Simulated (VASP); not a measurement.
# Zr (Pm-3m) in VASP: notebook

Runs on Zr. Level: PBE. Tasks: single point.

All numbers are computed with VASP 6.6.1; they aren't measurements. Logs are shortened: lines on timing, memory, paths and dates and some standing lists are left out, and cuts for length are marked.

## 1. The cell of the first run

It takes space group Pm-3m (No. 221, cubic). The conventional cell has a = 2.291 Å, b = 2.291 Å, c = 2.291 Å, α = 90.00°, β = 90.00°, γ = 90.00°. Zr (site symmetry m-3m) has 6 Zr at 2.29 Å within 3.0 Å.

This isn't the form of Zr at room conditions, which is hcp.

## 2. Single point, PBE

INCAR reads:

```
SYSTEM = Zr
  ALGO = Normal
  EDIFF = 1E-7
  ENCUT = 520
  GGA = PE
  ISIF = 2
  ISMEAR = -1
  LASPH = .True.
  LCHARG = .False.
  LREAL = .False.
  LWAVE = .False.
  NBANDS = 12
  NELM = 100
  PREC = Accurate
  SIGMA = 0.1
```

KPOINTS reads:

```
k-points
0
Gamma
  16 16 16
  0 0 0
```

POSCAR reads:

```
Zr
1.0
    2.2910620142      0.0000000000      0.0000000000
    0.0000000000      2.2910620142      0.0000000000
    0.0000000000      0.0000000000      2.2910620142
Zr
1
Direct
    0.0000000000      0.0000000000      0.0000000000
```

Potentials or basis: VASP PAW PBE potentials, release 64 (Zr_sv).

Launch:

```
$ cat potpaw_PBE.64/Zr_sv/POTCAR > POTCAR
$ mpirun -np 1 vasp_std > vasp.out
```

OUTCAR:

```text
SYSTEM = Zr
   EDIFF = 1E-7
   ENCUT = 520
   GGA = PE
   ISIF = 2
   ISMEAR = -1
   LASPH = .True.
   LREAL = .False.
   NELM = 100
   PREC = Accurate

 ion  position               nearest neighbor table
   1  0.000  0.000  0.000-

  LATTYP: Found a simple cubic cell.
 ALAT       =     2.2910620142

  Lattice vectors:

 A1 = (   2.2910620142,   0.0000000000,   0.0000000000)
 A2 = (   0.0000000000,   2.2910620142,   0.0000000000)
 A3 = (   0.0000000000,   0.0000000000,   2.2910620142)

Analysis of symmetry for initial positions (statically):
=====================================================================
 Subroutine PRICEL returns:
 Original cell was already a primitive cell.

 Routine SETGRP: Setting up the symmetry group for a
 simple cubic supercell.

 Subroutine GETGRP returns: Found 48 space group operations
 (whereof 48 operations were pure point group operations)
 out of a pool of 48 trial point group operations.

The static configuration has the point symmetry O_h .

Analysis of symmetry for dynamics (positions and initial velocities):
=====================================================================
 Subroutine PRICEL returns:
 Original cell was already a primitive cell.

 Routine SETGRP: Setting up the symmetry group for a
 simple cubic supercell.

 Subroutine GETGRP returns: Found 48 space group operations
 (whereof 48 operations were pure point group operations)
 out of a pool of 48 trial point group operations.

The dynamic configuration has the point symmetry O_h .

 Subroutine INISYM returns: Found 48 space group operations
 (whereof 48 operations are pure point group operations),
 and found     1 'primitive' translations

----------------------------------------------------------------------------------------

                                     Primitive cell

  volume of cell :      12.0257

  direct lattice vectors                    reciprocal lattice vectors
     2.291062014  0.000000000  0.000000000     0.436478801  0.000000000  0.000000000
     0.000000000  2.291062014  0.000000000     0.000000000  0.436478801  0.000000000
     0.000000000  0.000000000  2.291062014     0.000000000  0.000000000  0.436478801

  length of vectors
     2.291062014  2.291062014  2.291062014     0.436478801  0.436478801  0.436478801

  position of ions in fractional coordinates (direct lattice)
     0.000000000  0.000000000  0.000000000
[... 81 lines left out ...]
   NFREE  =      0    steps in history (QN), initial steepest desc. (CG)
   ISIF   =      2    stress and relaxation
   ISYM   =      2    0-nonsym 1-usesym 2-fastsym
   POTIM  = 0.5000    time-step for ionic-motion
   TEBEG  =    0.0;   TEEND  =   0.0 temperature during run
   PSTRESS=    0.0 pullay stress
   NELECT =      12.0000    total number of electrons
   NUPDOWN=      -1.0000    fix difference up-down
   EMIN   =  10.00;   EMAX   =-10.00  energy-range for DOS
   EFERMI =   0.00;   METHOD = LEGACY
   ISMEAR =    -1;   SIGMA  =   0.10  broadening in eV -4-tet -1-fermi 0-gaus
   EFERMI_NEDOS =   21; number of points for ismear=-14 and -15
   IALGO  =     38    algorithm
   IMIX   =      4    mixing-type and parameters
     AMIX     =   0.40;   BMIX     =  1.00
     AMIX_MAG =   1.60;   BMIX_MAG =  1.00
  volume/ion in A,a.u.               =      12.03        81.15
  Fermi-wavevector in a.u.,A,eV,Ry     =   1.635931  3.091462 36.412882  2.676271
  Thomas-Fermi vector in A             =   2.727322
   LORBIT       =      0    0 simple, 1 ext, 2 COOP (PROOUT), +10 PAW based schemes
   GGA     = PE    functional components
   LHFCALC =     F    Hartree Fock is set to
   AEXX    =    0.0000 exact exchange contribution
   IVDW    =     0    specifies the selected vdW correction
   LEPSILON=     F    determine dielectric tensor
   LRPA    =     F    only Hartree local field effects (RPA)
 non-spin polarized calculation
  energy-cutoff  :      520.00
  volume of cell :       12.03
 maximum number of plane-waves:       341
 NGX is ok and might be reduce to    18

 number of electron      11.9999999 magnetization

 Free energy of the ion-electron system (eV)
  ---------------------------------------------------
  ext. energy  EPLUGINS =         0.00000000
  ---------------------------------------------------
  free energy    TOTEN  =        -3.34150017 eV

  energy without entropy =       -3.31717364  energy(sigma->0) =       -3.32933691

 E-fermi :  18.2802     XC(G=0): -14.4198

 val. band max:       18.2786098550   @ k =   0.4375   0.3125   0.2500
 cond. band min:      18.2846300620   @ k =   0.5000   0.4375   0.1875
 fundamental gap:      0.0060202070
 Fermi energy:        18.2802452229

 k-point     1 :       0.0000    0.0000    0.0000
  band No.  band energies     occupation
      1     -31.9266      2.00000
      2      -5.7263      2.00000
      3      -5.7263      2.00000
      4      -5.7263      2.00000
      5      13.4738      2.00000
      6      13.4738      2.00000
      7      13.6927      2.00000
      8      29.7129      0.00000
      9      29.7129      0.00000
     10      29.7129      0.00000
     11      38.8203      0.00000
     12      38.8203      0.00000
[... 331 lines left out ...]
 k-point    24 :       0.5000    0.1250    0.0000
  band No.  band energies     occupation
      1     -30.3339      2.00000
      2     -12.3633      2.00000
      3      -6.0625      2.00000
      4      -4.8150      2.00000
      5      16.2155      2.00000
      6      17.4089      1.99967
      7      18.9877      0.00169
      8      22.0177      0.00000
      9      24.8305      0.00000
     10      29.1317      0.00000
     11      34.1057      0.00000
     12      37.3328      0.00000

 [... further k-points ...]

------------------------ aborting loop because EDIFF is reached ----------------------------------------

  FORCE on cell =-STRESS in cart. coord.  units (eV):
  Direction    XX          YY          ZZ          XY          YZ          ZX
  --------------------------------------------------------------------------------------
  -------------------------------------------------------------------------------------
  Total       15.2031692     15.2031692     15.2031692     -0.0000000     -0.0000000     -0.0000000
  in kB     2025.5089982   2025.5089982   2025.5089982     -0.0000000     -0.0000000     -0.0000000
  external PRESSURE =    2025.5089982 kB  Pullay stress =       0.0000000 kB

 VOLUME and BASIS-vectors are now :
 -----------------------------------------------------------------------------
  energy-cutoff  :      520.00
  volume of cell :       12.03
      direct lattice vectors                 reciprocal lattice vectors
     2.291062014  0.000000000  0.000000000     0.436478801  0.000000000  0.000000000
     0.000000000  2.291062014  0.000000000     0.000000000  0.436478801  0.000000000
     0.000000000  0.000000000  2.291062014     0.000000000  0.000000000  0.436478801

 POSITION                                       TOTAL-FORCE (eV/Angst)
 -----------------------------------------------------------------------------------
      0.00000      0.00000      0.00000         0.000000      0.000000      0.000000
 -----------------------------------------------------------------------------------
    total drift:                               -0.000000      0.000000      0.000000

  FREE ENERGIE OF THE ION-ELECTRON SYSTEM (eV)
  ---------------------------------------------------
  free  energy   TOTEN  =        -3.3415001711 eV

  energy  without entropy=       -3.3171736420  energy(sigma->0) =       -3.32933691
```

OSZICAR:

```text
N       E                     dE             d eps       ncg     rms          rms(c)
DAV:   1     0.100582258886E+03    0.10058E+03   -0.76644E+03  3968   0.109E+03
DAV:   2    -0.745900981231E+00   -0.10133E+03   -0.97663E+02  4484   0.303E+02
DAV:   3    -0.328326935893E+01   -0.25374E+01   -0.24861E+01  5276   0.416E+01
DAV:   4    -0.333968732158E+01   -0.56418E-01   -0.56218E-01  4532   0.598E+00
DAV:   5    -0.334164280429E+01   -0.19555E-02   -0.19543E-02  5132   0.794E-01    0.426E+01
DAV:   6    -0.328927372448E+01    0.52369E-01   -0.20451E-01  5820   0.413E+00    0.226E+01
DAV:   7    -0.333781429310E+01   -0.48541E-01   -0.16999E-01  5916   0.335E+00    0.171E+00
DAV:   8    -0.334160325376E+01   -0.37890E-02   -0.20353E-02  4188   0.168E+00    0.288E-01
DAV:   9    -0.334154238475E+01    0.60869E-04   -0.86735E-04  4724   0.301E-01    0.276E-02
DAV:  10    -0.334150263330E+01    0.39751E-04   -0.35382E-05  5268   0.628E-02    0.132E-02
DAV:  11    -0.334150129144E+01    0.13419E-05   -0.10728E-06  5620   0.824E-03    0.231E-03
DAV:  12    -0.334150012229E+01    0.11691E-05   -0.45713E-07  5120   0.659E-03    0.770E-04
DAV:  13    -0.334150017113E+01   -0.48842E-07   -0.11717E-08  2292   0.124E-03
   1 F= -.33415002E+01 E0= -.33293369E+01  d E =-.243265E-01
```

Wall time 18 s (1 thread of Intel Xeon Platinum 8488C (Sapphire Rapids), shared host); peak memory 0.13 GiB.

Results:

```
Free energy            : -3.3415 eV
Pressure               : 202.6 GPa
Band gap on the k mesh : zero (bands 6 and 7 overlap by 7.41 eV)
```

Levels at points of the mesh, in eV from the Fermi level:
```csv
k point,band 2,band 3,band 4,band 5,band 6,band 7,band 8,band 9,band 10,band 11
"(0.00, 0.00, 0.00)",-24.01,-24.01,-24.01,-4.81,-4.81,-4.59,11.43,11.43,11.43,20.54
"(0.50, 0.00, 0.00)",-30.81,-23.20,-23.20,-2.89,-0.70,3.22,3.52,3.52,12.41,13.62
"(0.50, 0.50, 0.00)",-29.52,-29.52,-22.46,-8.34,0.42,5.28,5.28,10.86,10.86,16.57
"(0.50, 0.50, 0.50)",-28.40,-28.40,-28.40,-5.25,-5.25,-5.25,5.29,17.28,17.28,25.14
```

Caveat: the cell stands under pressure.

## 3. Single point, PBE

INCAR reads:

```
ALGO = Normal
EDIFF = 1E-6
ENCUT = 520
GGA = PE
ISIF = 2
ISMEAR = -1
LASPH = T
LCHARG = T
LELF = T
LREAL = F
LVHAR = T
LWAVE = F
NBANDS = 12
NELM = 60
PREC = Accurate
SIGMA = 0.1
```

KPOINTS reads:

```
k-points
0
Gamma
  16 16 16
```

POSCAR is that of step 2.

Potentials or basis: VASP PAW PBE potentials, release 64 (Zr_sv).

Launch:

```
$ cat potpaw_PBE.64/Zr_sv/POTCAR > POTCAR
$ mpirun -np 1 vasp_std > vasp.out
```

Run time: 18 s. Hardware: 1 thread of Intel Xeon Platinum 8488C (Sapphire Rapids), shared host; peak memory 0.14 GiB.

Results (log left out):

- Free energy: -3.3415 eV
- Pressure: 202.5 GPa
- Band gap on the k mesh: zero (bands 6 and 7 overlap by 7.41 eV)

Levels at points of the mesh, in eV from the Fermi level:
```
           k point  band 4  band 5  band 6  band 7  band 8  band 9
(0.00, 0.00, 0.00)  -24.01   -4.81   -4.81   -4.59   11.43   11.43
(0.50, 0.00, 0.00)  -23.20   -2.89   -0.70    3.22    3.52    3.52
(0.50, 0.50, 0.00)  -22.46   -8.34    0.42    5.28    5.28   10.86
(0.50, 0.50, 0.50)  -28.40   -5.25   -5.25   -5.25    5.29   17.28
```

Caveat: the cell stands under pressure.
